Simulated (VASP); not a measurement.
# RaSi (Fm-3m) in VASP: further runs

The runs below take RaSi through single point, with r2SCAN, PBE.

Everything below comes from runs of VASP 6.6.1. Logs are shortened: lines on timing, memory, paths and dates and some standing lists are left out, and cuts for length are marked.

## 1. The cell of the first run

Symmetry: Fm-3m, No. 225, cubic system. Conventional cell: a = 7.012 Å, b = 7.012 Å, c = 7.012 Å, α = 90.00°, β = 90.00°, γ = 90.00°. Within 4.6 Å of Ra (site symmetry m-3m) lie 6 Si at 3.51 Å. Si (site symmetry m-3m) has 6 Ra at 3.51 Å within 4.6 Å.

## 2. Single point, r2SCAN

Contents of POSCAR:

```
RaSi
1.0
    0.0000000000      3.5058196161      3.5058196161
    3.5058196161      0.0000000000      3.5058196161
    3.5058196161      3.5058196161      0.0000000000
Ra Si
1 1
Direct
    0.5000000000      0.5000000000      0.5000000000
    0.0000000000      0.0000000000      0.0000000000
```

Contents of INCAR.step1:

```
ALGO = Normal
EDIFF = 1E-4
ENCUT = 520
GGA = PE
ISMEAR = 0
LASPH = T
LCHARG = F
LREAL = F
LWAVE = T
NBANDS = 14
NELM = 100
PREC = Accurate
SIGMA = 0.05
```

Contents of INCAR.step2:

```
ALGO = Normal
EDIFF = 1E-7
ENCUT = 520
ISIF = 2
ISMEAR = 0
ISTART = 1
LASPH = T
LCHARG = F
LMIXTAU = T
LREAL = F
LWAVE = F
METAGGA = R2SCAN
NBANDS = 14
NELM = 100
PREC = Accurate
SIGMA = 0.05
```

Contents of KPOINTS:

```
k-points
0
Gamma
  8 8 8
```

Potentials or basis: VASP PAW PBE potentials, release 64 (Ra_sv, Si).

Command:

```bash
$ cat potpaw_PBE.64/Ra_sv/POTCAR potpaw_PBE.64/Si/POTCAR > POTCAR
$ cp INCAR.step1 INCAR
$ mpirun -np 1 vasp_std > vasp.out
$ cp INCAR.step2 INCAR
$ mpirun -np 1 vasp_std > vasp.out
```

OUTCAR:

```text
EDIFF = 1E-7
   ENCUT = 520
   ISIF = 2
   ISMEAR = 0
   ISTART = 1
   LASPH = T
   LREAL = F
   METAGGA = R2SCAN
   NELM = 100
   PREC = Accurate

 ion  position               nearest neighbor table
   1  0.500  0.500  0.500-
   2  0.000  0.000  0.000-

  LATTYP: Found a face centered cubic cell.
 ALAT       =     7.0116392322

  Lattice vectors:

 A1 = (   0.0000000000,   3.5058196161,   3.5058196161)
 A2 = (   3.5058196161,   0.0000000000,   3.5058196161)
 A3 = (   3.5058196161,   3.5058196161,   0.0000000000)

Analysis of symmetry for initial positions (statically):
=====================================================================
 Subroutine PRICEL returns:
 Original cell was already a primitive cell.

 Routine SETGRP: Setting up the symmetry group for a
 face centered cubic supercell.

 Subroutine GETGRP returns: Found 48 space group operations
 (whereof 48 operations were pure point group operations)
 out of a pool of 48 trial point group operations.

The static configuration has the point symmetry O_h .

Analysis of symmetry for dynamics (positions and initial velocities):
=====================================================================
 Subroutine PRICEL returns:
 Original cell was already a primitive cell.

 Routine SETGRP: Setting up the symmetry group for a
 face centered cubic supercell.

 Subroutine GETGRP returns: Found 48 space group operations
 (whereof 48 operations were pure point group operations)
 out of a pool of 48 trial point group operations.

The dynamic configuration has the point symmetry O_h .

 Subroutine INISYM returns: Found 48 space group operations
 (whereof 48 operations are pure point group operations),
 and found     1 'primitive' translations

----------------------------------------------------------------------------------------

                                     Primitive cell

  volume of cell :      86.1785

  direct lattice vectors                    reciprocal lattice vectors
     0.000000000  3.505819616  3.505819616    -0.142620002  0.142620002  0.142620002
     3.505819616  0.000000000  3.505819616     0.142620002 -0.142620002  0.142620002
     3.505819616  3.505819616  0.000000000     0.142620002  0.142620002 -0.142620002

  length of vectors
     4.957977648  4.957977648  4.957977648     0.247025089  0.247025089  0.247025089

  position of ions in fractional coordinates (direct lattice)
     0.500000000  0.500000000  0.500000000
     0.000000000  0.000000000  0.000000000

  ion indices of the primitive-cell ions
   primitive index   ion index
                 1           1
                 2           2

----------------------------------------------------------------------------------------

 KPOINTS: k-points

Automatic generation of k-mesh.
 Grid dimensions read from file:
 generate k-points for:    8    8    8

 Generating k-lattice:

  Cartesian coordinates                     Fractional coordinates (reciprocal lattice)
    -0.017827500  0.017827500  0.017827500     0.125000000  0.000000000  0.000000000
     0.017827500 -0.017827500  0.017827500     0.000000000  0.125000000  0.000000000
     0.017827500  0.017827500 -0.017827500     0.000000000  0.000000000  0.125000000

  Length of vectors
     0.030878136  0.030878136  0.030878136

  Shift w.r.t. Gamma in fractional coordinates (k-lattice)
     0.000000000  0.000000000  0.000000000

 Subroutine IBZKPT returns following result:
 ===========================================

 Found     29 irreducible k-points:

 Following reciprocal coordinates:
            Coordinates               Weight
  0.000000  0.000000  0.000000      1.000000
  0.125000  0.000000  0.000000      8.000000
  0.250000  0.000000  0.000000      8.000000
  0.375000  0.000000  0.000000      8.000000
  0.500000  0.000000  0.000000      4.000000
  0.125000  0.125000  0.000000      6.000000
[... 16 lines left out ...]
  0.500000  0.250000  0.125000     48.000000
 -0.375000  0.250000  0.125000     24.000000
 [... further k-points ...]
   k-points           NKPTS =     29   k-points in BZ     NKDIM =     29   number of bands    NBANDS=     14
   number of dos      NEDOS =    301   number of ions     NIONS =      2
   total plane-waves  NPLWV =  64000
   dimension x,y,z NGX =    40 NGY =   40 NGZ =   40
   dimension x,y,z NGXF=    80 NGYF=   80 NGZF=   80
   ions per type =               1   1
   NGX,Y,Z   is equivalent  to a cutoff of  13.41, 13.41, 13.41 a.u.
   NGXF,Y,Z  is equivalent  to a cutoff of  26.82, 26.82, 26.82 a.u.
 SYSTEM =  unknown system
   PREC   = accura    normal or accurate (medium, high low for compatibility)
   ISTART =      1    job   : 0-new  1-cont  2-samecut
   ICHARG =      0    charge: 1-file 2-atom 10-const
   ISPIN  =      1    spin polarized calculation?
   LNONCOLLINEAR =      F non collinear calculations
   LSORBIT =      F    spin-orbit coupling
   LASPH  =      T    aspherical Exc in radial PAW
   ENCUT  =  520.0 eV  38.22 Ry    6.18 a.u.   9.22  9.22  9.22*2*pi/ulx,y,z
   NELM   =    100;   NELMIN=  2; NELMDL=  0     # of ELM steps
   EDIFF  = 0.1E-06   stopping-criterion for ELM
   LREAL  =      F    real-space projection
   EDIFFG = 0.1E-05   stopping-criterion for IOM
   NSW    =      0    number of steps for IOM
   IBRION =     -1    ionic relax: 0-MD 1-quasi-New 2-CG
   NFREE  =      0    steps in history (QN), initial steepest desc. (CG)
   ISIF   =      2    stress and relaxation
   ISYM   =      2    0-nonsym 1-usesym 2-fastsym
   POTIM  = 0.5000    time-step for ionic-motion
   TEBEG  =    0.0;   TEEND  =   0.0 temperature during run
   PSTRESS=    0.0 pullay stress
   NELECT =      14.0000    total number of electrons
   NUPDOWN=      -1.0000    fix difference up-down
   EMIN   =  10.00;   EMAX   =-10.00  energy-range for DOS
   EFERMI =   0.00;   METHOD = LEGACY
   ISMEAR =     0;   SIGMA  =   0.05  broadening in eV -4-tet -1-fermi 0-gaus
   EFERMI_NEDOS =   21; number of points for ismear=-14 and -15
   IALGO  =     38    algorithm
   IMIX   =      4    mixing-type and parameters
     AMIX     =   0.40;   BMIX     =  1.00
     AMIX_MAG =   1.60;   BMIX_MAG =  1.00
  volume/ion in A,a.u.               =      43.09       290.78
  Fermi-wavevector in a.u.,A,eV,Ry     =   0.893274  1.688043 10.856607  0.797938
  Thomas-Fermi vector in A             =   2.015330
   LORBIT       =      0    0 simple, 1 ext, 2 COOP (PROOUT), +10 PAW based schemes
   METAGGA = R2SCAN    functional components
   LHFCALC =     F    Hartree Fock is set to
   AEXX    =    0.0000 exact exchange contribution
   IVDW    =     0    specifies the selected vdW correction
   LEPSILON=     F    determine dielectric tensor
   LRPA    =     F    only Hartree local field effects (RPA)
 non-spin polarized calculation
 Gauss-broadening in eV      SIGMA  =   0.05
  energy-cutoff  :      520.00
  volume of cell :       86.18
 maximum number of plane-waves:      2337
 NGX is ok and might be reduce to    40
   NGX = 19   NGY = 19   NGZ = 19

 number of electron      14.0000000 magnetization

 Free energy of the ion-electron system (eV)
  ---------------------------------------------------
  ext. energy  EPLUGINS =         0.00000000
  ---------------------------------------------------
  free energy    TOTEN  =       -72.39709225 eV

  energy without entropy =      -72.38887852  energy(sigma->0) =      -72.39298538

 E-fermi :   2.5346     XC(G=0):  -8.4925

 val. band max:        2.4775902291   @ k =  -0.2500   0.3750   0.1250
 cond. band min:       2.5546913017   @ k =   0.5000   0.2500   0.1250
 fundamental gap:      0.0771010725
 Fermi energy:         2.5346243039

 k-point     1 :       0.0000    0.0000    0.0000
  band No.  band energies     occupation
      1     -27.6735      2.00000
      2      -8.9443      2.00000
      3      -8.9443      2.00000
      4      -8.9443      2.00000
      5      -4.5674      2.00000
      6       3.4423      0.00000
      7       3.4423      0.00000
      8       3.4423      0.00000
      9       5.4946      0.00000
     10       5.4946      0.00000
     11       5.4946      0.00000
     12       5.9767      0.00000
     13       6.4029      0.00000
     14       6.4029      0.00000

 k-point     2 :       0.1250    0.0000    0.0000
  band No.  band energies     occupation
      1     -27.6718      2.00000
      2      -9.0277      2.00000
      3      -8.9491      2.00000
      4      -8.9491      2.00000
      5      -4.3951      2.00000
      6       2.7891      0.00000
      7       3.1464      0.00000
      8       3.1464      0.00000
      9       5.5076      0.00000
     10       5.7213      0.00000
     11       5.7213      0.00000
     12       6.7036      0.00000
     13       6.9151      0.00000
     14       6.9151      0.00000

 k-point     3 :       0.2500    0.0000    0.0000
  band No.  band energies     occupation
      1     -27.6678      2.00000
      2      -9.2119      2.00000
      3      -8.9608      2.00000
      4      -8.9608      2.00000
      5      -3.9731      2.00000
      6       1.7575      2.00000
      7       2.6420      0.00238
      8       2.6420      0.00238
      9       5.6351      0.00000
     10       6.3246      0.00000
     11       6.3246      0.00000
     12       8.0573      0.00000
     13       8.1115      0.00000
     14       8.1115      0.00000

 k-point     4 :       0.3750    0.0000    0.0000
  band No.  band energies     occupation
      1     -27.6637      2.00000
      2      -9.3770      2.00000
      3      -8.9723      2.00000
      4      -8.9723      2.00000
      5      -3.5224      2.00000
      6       0.9493      2.00000
      7       2.2734      2.00000
      8       2.2734      2.00000
      9       6.1033      0.00000
     10       7.2563      0.00000
     11       7.2563      0.00000
     12       8.5747      0.00000
     13       9.4360      0.00000
     14       9.4360      0.00000

 k-point     5 :       0.5000    0.0000    0.0000
  band No.  band energies     occupation
      1     -27.6620      2.00000
      2      -9.4409      2.00000
      3      -8.9771      2.00000
      4      -8.9771      2.00000
      5      -3.3180      2.00000
      6       0.6319      2.00000
      7       2.1432      2.00000
      8       2.1432      2.00000
      9       6.5957      0.00000
     10       7.9497      0.00000
     11       8.2299      0.00000
[... 276 lines left out ...]
 k-point    22 :       0.3750    0.2500    0.1250
  band No.  band energies     occupation
      1     -27.6647      2.00000
      2      -9.2359      2.00000
      3      -9.0386      2.00000
      4      -8.9820      2.00000
      5      -3.8559      2.00000
      6       1.4749      2.00000
      7       2.5607      0.46012
      8       2.8436      0.00000
      9       5.1429      0.00000
     10       6.9280      0.00000
     11       7.1433      0.00000
     12       7.5051      0.00000
     13       8.3708      0.00000
     14       9.5140      0.00000

 k-point    23 :       0.5000    0.2500    0.1250
  band No.  band energies     occupation
      1     -27.6615      2.00000
      2      -9.3155      2.00000
      3      -9.0754      2.00000
      4      -9.0026      2.00000
      5      -3.6472      2.00000
      6       1.2631      2.00000
      7       2.3109      2.00000
      8       2.5547      0.57032
      9       5.6266      0.00000
     10       7.4805      0.00000
     11       7.7630      0.00000
     12       8.0065      0.00000
     13       8.7045      0.00000
     14       9.9178      0.00000

 k-point    24 :      -0.3750    0.2500    0.1250
  band No.  band energies     occupation
      1     -27.6601      2.00000
      2      -9.3489      2.00000
      3      -9.0837      2.00000
      4      -9.0162      2.00000
      5      -3.5620      2.00000
      6       1.1857      2.00000
      7       2.3232      2.00000
      8       2.3355      2.00000
      9       6.3143      0.00000
     10       6.6197      0.00000
     11       8.5388      0.00000
     12       8.5727      0.00000
     13       8.8523      0.00000
     14       9.9463      0.00000

 [... further k-points ...]

------------------------ aborting loop because EDIFF is reached ----------------------------------------

  FORCE on cell =-STRESS in cart. coord.  units (eV):
  Direction    XX          YY          ZZ          XY          YZ          ZX
  --------------------------------------------------------------------------------------
  -------------------------------------------------------------------------------------
  Total       -0.0161755     -0.0161755     -0.0161755      0.0000000      0.0000000      0.0000000
  in kB       -0.3007252     -0.3007252     -0.3007252      0.0000000      0.0000000      0.0000000
  external PRESSURE =      -0.3007252 kB  Pullay stress =       0.0000000 kB

 VOLUME and BASIS-vectors are now :
 -----------------------------------------------------------------------------
  energy-cutoff  :      520.00
  volume of cell :       86.18
      direct lattice vectors                 reciprocal lattice vectors
     0.000000000  3.505819616  3.505819616    -0.142620002  0.142620002  0.142620002
     3.505819616  0.000000000  3.505819616     0.142620002 -0.142620002  0.142620002
     3.505819616  3.505819616  0.000000000     0.142620002  0.142620002 -0.142620002

 POSITION                                       TOTAL-FORCE (eV/Angst)
 -----------------------------------------------------------------------------------
      3.50582      3.50582      3.50582        -0.000000     -0.000000      0.000000
      0.00000      0.00000      0.00000         0.000000      0.000000     -0.000000
 -----------------------------------------------------------------------------------
    total drift:                               -0.000000     -0.000000      0.000000

  FREE ENERGIE OF THE ION-ELECTRON SYSTEM (eV)
  ---------------------------------------------------
  free  energy   TOTEN  =       -72.3970922507 eV

  energy  without entropy=      -72.3888785176  energy(sigma->0) =      -72.39298538
```

Run time: 98 s. Hardware: 1 thread of Intel Xeon 6975P-C (Granite Rapids), shared host; peak memory 0.29 GiB.

Results:

* Free energy: -72.3971 eV
* Pressure: 0.0 GPa
* Band gap on the k mesh: zero (bands 7 and 8 overlap by 1.30 eV)

Levels at points of the mesh, in eV from the Fermi level:
```tsv
k point	band 4	band 5	band 6	band 7	band 8	band 9	band 10	band 11
(0.00, 0.00, 0.00)	-11.48	-7.10	0.91	0.91	0.91	2.96	2.96	2.96
(0.50, 0.00, 0.00)	-11.51	-5.85	-1.90	-0.39	-0.39	4.06	5.42	5.70
(0.50, 0.50, 0.00)	-11.62	-6.62	-0.13	0.61	0.61	1.29	4.57	5.00
```

Caveat: the PAW data sets were made with another functional, which shifts forces and pressure a little; spin-orbit coupling is left out, which moves the levels of the heavy elements.

## 3. Single point, PBE

This run uses another cell than the first one, of 43.90 Å³/atom.

Contents of INCAR:

```
SYSTEM = RaSi
ALGO     = Fast           ! electronic algorithm
EDIFF    = 1E-6           ! SCF threshold, eV
ENCUT    = 520            ! plane-wave cutoff, eV
GGA      = PE             ! functional
ISIF     = 2              ! what is computed and relaxed
ISMEAR   = 0              ! smearing method
LASPH    = .TRUE.         ! aspherical terms in the spheres
LCHARG   = .FALSE.        ! write CHGCAR
LREAL    = .FALSE.        ! projectors in reciprocal space
LWAVE    = .FALSE.        ! write WAVECAR
NBANDS   = 14             ! bands
NELM     = 100            ! most SCF steps
PREC     = Accurate       ! precision mode
SIGMA    = 0.05           ! smearing width, eV
```

Contents of KPOINTS:

```
k-points
0
G
  6 6 6
  0 0 0
```

Contents of POSCAR:

```
RaSi
1.0
    0.0000000000      3.5277789397      3.5277789397
    3.5277789397      0.0000000000      3.5277789397
    3.5277789397      3.5277789397      0.0000000000
Ra Si
1 1
Direct
    0.5000000000      0.5000000000      0.5000000000
    0.0000000000      0.0000000000      0.0000000000
```

Potentials or basis: VASP PAW PBE potentials, release 64 (Ra_sv, Si).

Command:

```bash
$ cat potpaw_PBE.64/Ra_sv/POTCAR potpaw_PBE.64/Si/POTCAR > POTCAR
$ mpirun -np 1 vasp_std > vasp.out
```

Run time: 14 s. Hardware: 1 thread of Intel Xeon 6975P-C (Granite Rapids), shared host; peak memory 0.25 GiB.

Results (log left out):

```yaml
Free_energy: -5.8593 eV
Pressure: -0.8 GPa
Band_gap_on_the_k_mesh: zero (bands 7 and 8 overlap by 1.25 eV)
```

Levels at points of the mesh, in eV from the Fermi level:
```
           k point  band 3  band 4  band 5  band 6  band 7  band 8  band 9  band 10
(0.00, 0.00, 0.00)  -11.02  -11.02   -6.70    0.96    0.96    0.96    2.71     2.71
(0.50, 0.00, 0.00)  -11.05  -11.05   -5.55   -1.82   -0.29   -0.29    3.74     4.95
(0.50, 0.50, 0.00)  -11.14  -11.14   -6.23   -0.08    0.66    0.66    1.12     3.94
```

Caveat: spin-orbit coupling is left out, which moves the levels of the heavy elements.

The gap in the log of VASP goes by the Fermi energy; the results here count the filled bands.